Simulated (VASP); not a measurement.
# Co (P6_3/mmc) in VASP: notebook

Runs on Co. Level: PBE. Tasks: single point.

Everything below comes from runs of VASP 6.6.1. Logs are shortened: lines on timing, memory, paths and dates and some standing lists are left out, and cuts for length are marked.

**1. The cell of the first run**

Symmetry: P6_3/mmc, No. 194, hexagonal system. Conventional cell: a = 1.944 Å, b = 1.944 Å, c = 3.156 Å, α = 90.00°, β = 90.00°, γ = 120.00°. Co (site symmetry -6m2) has 12 Co at 1.94 Å within 2.6 Å.

**2. Single point, PBE (5.17 Å³/atom)**

INCAR

```
ALGO     = Normal         # electronic algorithm
EDIFF    = 1E-6           # SCF threshold, eV
ENCUT    = 520            # plane-wave cutoff, eV
GGA      = PE             # functional
ISIF     = 2              # what is computed and relaxed
ISMEAR   = -1             # smearing method
LASPH    = True           # aspherical terms in the spheres
LCHARG   = False          # write CHGCAR
LREAL    = False          # projectors in reciprocal space
LWAVE    = False          # write WAVECAR
NBANDS   = 16             # bands
NELM     = 80             # most SCF steps
PREC     = Accurate       # precision mode
SIGMA    = 0.05           # smearing width, eV
```

KPOINTS

```
k-points
0
Gamma
  17 17 10
```

POSCAR

```
Co
1.0
    1.9442453062      0.0000000000      0.0000000000
   -0.9721226531      1.6837658264      0.0000000000
    0.0000000000      0.0000000000      3.1562854094
Co
2
Direct
    0.3333333333      0.6666666667      0.2500000000
    0.6666666667      0.3333333333      0.7500000000
```

Potentials or basis: VASP PAW PBE potentials, release 64 (Co).

Launch:

```bash
cat potpaw_PBE.64/Co/POTCAR > POTCAR
mpirun -np 1 vasp_std > vasp.out
```

OUTCAR:

```text
EDIFF = 1E-6
   ENCUT = 520
   GGA = PE
   ISIF = 2
   ISMEAR = -1
   LASPH = True
   LREAL = False
   NELM = 80
   PREC = Accurate

 ion  position               nearest neighbor table
   1  0.333  0.667  0.250-   2 1.94   2 1.94   2 1.94   2 1.94   2 1.94   2 1.94   2 2.74   2 2.74
                             2 2.74   2 2.74   2 2.74   2 2.74
   2  0.667  0.333  0.750-   1 1.94   1 1.94   1 1.94   1 1.94   1 1.94   1 1.94   1 2.74   1 2.74
                             1 2.74   1 2.74   1 2.74   1 2.74

  LATTYP: Found a hexagonal cell.
 ALAT       =     1.9442453062
 C/A-ratio  =     1.6233987549

  Lattice vectors:

 A1 = (   1.9442453062,   0.0000000000,   0.0000000000)
 A2 = (  -0.9721226531,   1.6837658264,   0.0000000000)
 A3 = (   0.0000000000,   0.0000000000,   3.1562854094)

Analysis of symmetry for initial positions (statically):
=====================================================================
 Subroutine PRICEL returns:
 Original cell was already a primitive cell.

 Routine SETGRP: Setting up the symmetry group for a
 hexagonal supercell.

 Subroutine GETGRP returns: Found 24 space group operations
 (whereof 12 operations were pure point group operations)
 out of a pool of 24 trial point group operations.

The static configuration has the point symmetry D_3d.
 The point group associated with its full space group is D_6h.

Analysis of symmetry for dynamics (positions and initial velocities):
=====================================================================
 Subroutine PRICEL returns:
 Original cell was already a primitive cell.

 Routine SETGRP: Setting up the symmetry group for a
 hexagonal supercell.

 Subroutine GETGRP returns: Found 24 space group operations
 (whereof 12 operations were pure point group operations)
 out of a pool of 24 trial point group operations.

The dynamic configuration has the point symmetry D_3d.
 The point group associated with its full space group is D_6h.

 Subroutine INISYM returns: Found 24 space group operations
 (whereof 12 operations are pure point group operations),
 and found     1 'primitive' translations

----------------------------------------------------------------------------------------

                                     Primitive cell

  volume of cell :      10.3326

  direct lattice vectors                    reciprocal lattice vectors
     1.944245306  0.000000000  0.000000000     0.514338390  0.296953408  0.000000000
    -0.972122653  1.683765826  0.000000000     0.000000000  0.593906815  0.000000000
     0.000000000  0.000000000  3.156285409     0.000000000  0.000000000  0.316828129

  length of vectors
     1.944245306  1.944245306  3.156285409     0.593906816  0.593906815  0.316828129

  position of ions in fractional coordinates (direct lattice)
     0.333333333  0.666666667  0.250000000
     0.666666667  0.333333333  0.750000000

  ion indices of the primitive-cell ions
   primitive index   ion index
                 1           1
                 2           2

----------------------------------------------------------------------------------------

 KPOINTS: k-points

Automatic generation of k-mesh.
 Grid dimensions read from file:
 generate k-points for:   17   17   10

 Generating k-lattice:

  Cartesian coordinates                     Fractional coordinates (reciprocal lattice)
     0.030255199  0.017467848  0.000000000     0.058823529  0.000000000  0.000000000
     0.000000000  0.034935695  0.000000000     0.000000000  0.058823529  0.000000000
     0.000000000  0.000000000  0.031682813     0.000000000  0.000000000  0.100000000

  Length of vectors
     0.034935695  0.034935695  0.031682813

  Shift w.r.t. Gamma in fractional coordinates (k-lattice)
     0.000000000  0.000000000  0.000000000

 Subroutine IBZKPT returns following result:
 ===========================================

 Found    198 irreducible k-points:

 Following reciprocal coordinates:
            Coordinates               Weight
  0.000000  0.000000  0.000000      1.000000
  0.058824 -0.000000  0.000000      6.000000
  0.117647 -0.000000  0.000000      6.000000
  0.176471 -0.000000  0.000000      6.000000
  0.235294 -0.000000  0.000000      6.000000
  0.294118  0.000000  0.000000      6.000000
[... 16 lines left out ...]
  0.411765  0.117647  0.000000     12.000000
  0.176471  0.176471  0.000000      6.000000
 [... further k-points ...]
   k-points           NKPTS =    198   k-points in BZ     NKDIM =    198   number of bands    NBANDS=     16
   number of dos      NEDOS =    301   number of ions     NIONS =      2
   total plane-waves  NPLWV =   4704
   dimension x,y,z NGX =    14 NGY =   14 NGZ =   24
   dimension x,y,z NGXF=    28 NGYF=   28 NGZF=   48
   ions per type =               2
   NGX,Y,Z   is equivalent  to a cutoff of  11.97, 11.97, 12.64 a.u.
   NGXF,Y,Z  is equivalent  to a cutoff of  23.94, 23.94, 25.28 a.u.
 SYSTEM =  unknown system
   PREC   = accura    normal or accurate (medium, high low for compatibility)
   ISTART =      0    job   : 0-new  1-cont  2-samecut
   ICHARG =      2    charge: 1-file 2-atom 10-const
   ISPIN  =      1    spin polarized calculation?
   LNONCOLLINEAR =      F non collinear calculations
   LSORBIT =      F    spin-orbit coupling
   LASPH  =      T    aspherical Exc in radial PAW
   ENCUT  =  520.0 eV  38.22 Ry    6.18 a.u.   3.62  3.62  5.87*2*pi/ulx,y,z
   NELM   =     80;   NELMIN=  2; NELMDL= -5     # of ELM steps
   EDIFF  = 0.1E-05   stopping-criterion for ELM
   LREAL  =      F    real-space projection
   EDIFFG = 0.1E-04   stopping-criterion for IOM
   NSW    =      0    number of steps for IOM
   IBRION =     -1    ionic relax: 0-MD 1-quasi-New 2-CG
   NFREE  =      0    steps in history (QN), initial steepest desc. (CG)
   ISIF   =      2    stress and relaxation
   ISYM   =      2    0-nonsym 1-usesym 2-fastsym
   POTIM  = 0.5000    time-step for ionic-motion
   TEBEG  =    0.0;   TEEND  =   0.0 temperature during run
   PSTRESS=    0.0 pullay stress
   NELECT =      18.0000    total number of electrons
   NUPDOWN=      -1.0000    fix difference up-down
   EMIN   =  10.00;   EMAX   =-10.00  energy-range for DOS
   EFERMI =   0.00;   METHOD = LEGACY
   ISMEAR =    -1;   SIGMA  =   0.05  broadening in eV -4-tet -1-fermi 0-gaus
   EFERMI_NEDOS =   21; number of points for ismear=-14 and -15
   IALGO  =     38    algorithm
   IMIX   =      4    mixing-type and parameters
     AMIX     =   0.40;   BMIX     =  1.00
     AMIX_MAG =   1.60;   BMIX_MAG =  1.00
  volume/ion in A,a.u.               =       5.17        34.86
  Fermi-wavevector in a.u.,A,eV,Ry     =   1.969833  3.722444 52.793878  3.880241
  Thomas-Fermi vector in A             =   2.992737
   LORBIT       =      0    0 simple, 1 ext, 2 COOP (PROOUT), +10 PAW based schemes
   GGA     = PE    functional components
   LHFCALC =     F    Hartree Fock is set to
   AEXX    =    0.0000 exact exchange contribution
   IVDW    =     0    specifies the selected vdW correction
   LEPSILON=     F    determine dielectric tensor
   LRPA    =     F    only Hartree local field effects (RPA)
 non-spin polarized calculation
  energy-cutoff  :      520.00
  volume of cell :       10.33
 maximum number of plane-waves:       300
   NGX =  7   NGY =  7   NGZ = 11

 number of electron      17.9999992 magnetization

 Free energy of the ion-electron system (eV)
  ---------------------------------------------------
  ext. energy  EPLUGINS =         0.00000000
  ---------------------------------------------------
  free energy    TOTEN  =         0.86786307 eV

  energy without entropy =        0.88398489  energy(sigma->0) =        0.87592398

 E-fermi :  27.0135     XC(G=0): -18.4037

 val. band max:       27.0115904985   @ k =   0.3529   0.2353   0.1000
 cond. band min:      27.0158307820   @ k =   0.0000   0.0000   0.3000
 fundamental gap:      0.0042402835
 Fermi energy:        27.0134669591

 k-point     1 :       0.0000    0.0000    0.0000
  band No.  band energies     occupation
      1      12.9508      2.00000
      2      15.5277      2.00000
      3      21.5058      2.00000
      4      21.5770      2.00000
      5      21.5770      2.00000
      6      22.6629      2.00000
[... 8 lines left out ...]
     15      58.6245      0.00000
     16      59.3996      0.00000

 k-point     2 :       0.0588   -0.0000    0.0000
  band No.  band energies     occupation
      1      13.1830      2.00000
      2      15.7013      2.00000
      3      21.0440      2.00000
      4      21.7500      2.00000
      5      21.9647      2.00000
      6      22.5628      2.00000
[... 8 lines left out ...]
     15      58.8098      0.00000
     16      59.3862      0.00000

 k-point     3 :       0.1176   -0.0000    0.0000
  band No.  band energies     occupation
      1      13.8446      2.00000
      2      16.1649      2.00000
      3      20.4354      2.00000
      4      22.1772      2.00000
      5      22.2560      2.00000
      6      22.4907      2.00000
[... 8 lines left out ...]
     15      58.9876      0.00000
     16      59.2750      0.00000

 k-point     4 :       0.1765   -0.0000    0.0000
  band No.  band energies     occupation
      1      14.8129      2.00000
      2      16.7168      2.00000
      3      19.8593      2.00000
      4      20.8759      2.00000
      5      21.8810      2.00000
      6      22.8861      2.00000
[... 8 lines left out ...]
     15      58.3800      0.00000
     16      58.8773      0.00000
[... 324 lines left out ...]
 k-point    22 :       0.3529    0.1176    0.0000
  band No.  band energies     occupation
      1      16.0382      2.00000
      2      16.3011      2.00000
      3      17.6352      2.00000
      4      20.9168      2.00000
      5      21.1600      2.00000
      6      22.1755      2.00000
[... 8 lines left out ...]
     15      48.8167      0.00000
     16      49.9542      0.00000

 k-point    23 :       0.4118    0.1176    0.0000
  band No.  band energies     occupation
      1      15.8094      2.00000
      2      15.9705      2.00000
      3      17.5549      2.00000
      4      20.9148      2.00000
      5      21.7282      2.00000
      6      21.9123      2.00000
[... 8 lines left out ...]
     15      47.9514      0.00000
     16      48.3927      0.00000

 k-point    24 :       0.1765    0.1765    0.0000
  band No.  band energies     occupation
      1      17.5248      2.00000
      2      17.8694      2.00000
      3      18.0492      2.00000
      4      18.2669      2.00000
      5      21.0834      2.00000
      6      21.9439      2.00000
[... 8 lines left out ...]
     15      50.7015      0.00000
     16      53.9035      0.00000

 [... further k-points ...]
[... 5 lines left out ...]
  --------------------------------------------------------------------------------------
  -------------------------------------------------------------------------------------
  Total       55.0365091     55.0365091     54.9327112      0.0000000     -0.0000000      0.0000000
  in kB     8533.9961806   8533.9961811   8517.9012142      0.0000000     -0.0000000      0.0000000
  external PRESSURE =    8528.6311920 kB  Pullay stress =       0.0000000 kB

 VOLUME and BASIS-vectors are now :
 -----------------------------------------------------------------------------
  energy-cutoff  :      520.00
  volume of cell :       10.33
      direct lattice vectors                 reciprocal lattice vectors
     1.944245306  0.000000000  0.000000000     0.514338390  0.296953408  0.000000000
    -0.972122653  1.683765826  0.000000000     0.000000000  0.593906815  0.000000000
     0.000000000  0.000000000  3.156285409     0.000000000  0.000000000  0.316828129

 POSITION                                       TOTAL-FORCE (eV/Angst)
 -----------------------------------------------------------------------------------
     -0.00000      1.12251      0.78907         0.000000     -0.000000      0.000000
      0.97212      0.56126      2.36721        -0.000000      0.000000      0.000000
 -----------------------------------------------------------------------------------
    total drift:                                0.000000     -0.000000     -0.000000

  FREE ENERGIE OF THE ION-ELECTRON SYSTEM (eV)
  ---------------------------------------------------
  free  energy   TOTEN  =         0.8678630708 eV

  energy  without entropy=        0.8839848862  energy(sigma->0) =        0.87592398
```

Run time: 21 s. Hardware: 1 thread of Intel Xeon Platinum 8488C (Sapphire Rapids), shared host; peak memory 0.13 GiB.

The run converged, but its numbers aren't listed here, since they failed a check.

Caveat: the cell stands under pressure; the run has no spin polarisation.

**3. Single point, PBE**

This run uses another cell than the first one, of 5.99 Å³/atom.

INCAR

```
PREC = Accurate
ENCUT = 520
EDIFF = 1E-6
ISMEAR = -1
SIGMA = 0.05
LREAL = F
LASPH = T
NELM = 80
ALGO = Normal
ISIF = 2
LWAVE = F
LCHARG = F
GGA = PE
NBANDS = 16
```

KPOINTS

```
Automatic mesh
0
Gamma
  17 17 10
```

POSCAR

```
Co
1.0
    2.0437601365      0.0000000000      0.0000000000
   -1.0218800682      1.7699481974      0.0000000000
    0.0000000000      0.0000000000      3.3134202893
Co
2
Direct
    0.3333333333      0.6666666667      0.2500000000
    0.6666666667      0.3333333333      0.7500000000
```

Potentials or basis: VASP PAW PBE potentials, release 64 (Co).

Launch:

```bash
cat potpaw_PBE.64/Co/POTCAR > POTCAR
mpirun -np 1 vasp_std > vasp.out
```

Run time: 27 s. Hardware: 1 thread of Intel Xeon Platinum 8488C (Sapphire Rapids), shared host; peak memory 0.15 GiB.

It converged, with:

```
Free energy            : -5.8342 eV
Pressure               : 482.2 GPa
Band gap on the k mesh : zero (bands 9 and 10 overlap by 3.35 eV)
```

Stress tensor (GPa, compression positive):
```
482.43   0.00   0.00
  0.00 482.43   0.00
  0.00   0.00 481.86
```

Levels at points of the mesh, in eV from the Fermi level:
```csv
k point,band 5,band 6,band 7,band 8,band 9,band 10,band 11,band 12,band 13,band 14
"(0.00, 0.00, 0.00)",-4.35,-3.49,-3.49,-2.57,-2.57,-0.32,0.14,0.14,13.56,25.87
"(0.00, 0.00, 0.50)",-4.48,-4.48,-4.48,-4.48,-0.56,-0.56,-0.56,-0.56,22.44,22.44
```

Caveat: the cell stands under pressure; the run has no spin polarisation. Spin polarisation is off, so any magnetic state and its effect on volume and gap are missing.

**4. Single point, PBE (5.99 Å³/atom)**

This run uses another cell than the first one, of 5.99 Å³/atom.

INCAR

```
SYSTEM = Co
PREC = Accurate
ENCUT = 520
EDIFF = 1E-7
ISMEAR = -1
SIGMA = 0.05
LREAL = .False.
LASPH = .True.
NELM = 60
ALGO = Normal
ISIF = 2
LWAVE = .False.
LCHARG = .False.
GGA = PE
NBANDS = 16
```

KPOINTS

```
Automatic mesh
0
Gamma
  17 17 10
  0 0 0
```

POSCAR is that of step 3.

Launch:

```bash
cat potpaw_PBE.64/Co/POTCAR > POTCAR
mpirun -np 1 vasp_std > vasp.out
```

Wall time 27 s (1 thread of Intel Xeon Platinum 8488C (Sapphire Rapids), shared host); peak memory 0.15 GiB.

The run converged. Its results:

```
Free energy            : -5.8342 eV
Pressure               : 482.3 GPa
Band gap on the k mesh : zero (bands 9 and 10 overlap by 3.35 eV)
```

Stress tensor (GPa, compression positive):
```
482.46   0.00   0.00
  0.00 482.46   0.00
  0.00   0.00 481.89
```

Levels at points of the mesh, in eV from the Fermi level:
```csv
k point,band 6,band 7,band 8,band 9,band 10,band 11,band 12,band 13
"(0.00, 0.00, 0.00)",-3.49,-3.49,-2.57,-2.57,-0.32,0.14,0.14,13.56
"(0.00, 0.00, 0.50)",-4.48,-4.48,-4.48,-0.56,-0.56,-0.56,-0.56,22.44
```

Caveat: the cell stands under pressure; the run has no spin polarisation. Spin polarisation is off, so any magnetic state and its effect on volume and gap are missing.

[end of part 1 of 2]
